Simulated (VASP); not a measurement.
Set up this calculation in VASP 6.6.1, as the native input.

```
Task                   : single point
Functional             : PBE
Dispersion             : D4
Potentials or basis    : VASP PAW PBE potentials, release 64 (Pb_d, S)
Cutoff                 : 500 eV
k mesh                 : 6 × 6 × 6
Occupations            : gaussian, width 0.1 eV
Spin                   : no spin polarisation
Dipole correction      : no
Further INCAR settings : ALGO = Normal; EDIFF = 1e-06; NBANDS = 17
```

The structure of PbS lies in POSCAR:

```
PbS
1.0
    0.0000000000      2.9600000000      2.9600000000
    2.9600000000      0.0000000000      2.9600000000
    2.9600000000      2.9600000000      0.0000000000
Pb S
1 1
Direct
    0.0000000000      0.0000000000      0.0000000000
    0.5000000000      0.5000000000      0.5000000000
```

These files were run (other wordings do the same):

INCAR

```
SYSTEM = PbS
  PREC = Accurate
  ENCUT = 500
  EDIFF = 1E-6
  ISMEAR = 0
  SIGMA = 0.1
  LREAL = .False.
  LASPH = .True.
  NELM = 120
  ALGO = Normal
  ISIF = 2
  LWAVE = .False.
  LCHARG = .False.
  GGA = PE
  IVDW = 13
  NBANDS = 17
  GGA_COMPAT = .False.
```

KPOINTS

```
Automatic mesh
0
Gamma
  6 6 6
  0 0 0
```

Potentials or basis: VASP PAW PBE potentials, release 64 (Pb_d, S).

Run with:

```bash
$ cat potpaw_PBE.64/Pb_d/POTCAR potpaw_PBE.64/S/POTCAR > POTCAR
$ mpirun -np 1 vasp_std > vasp.out
```

It gave:

```yaml
Pressure: 0.4 GPa
Band_gap_on_the_k_mesh: 0.34 eV
Dispersion_energy_per_atom: -0.380 eV
```

Caveat: spin-orbit coupling is left out, which moves the levels of the heavy elements.

It took 11 s on 1 thread of Intel Xeon 8481C, on a shared host, peak memory 0.18 GiB.
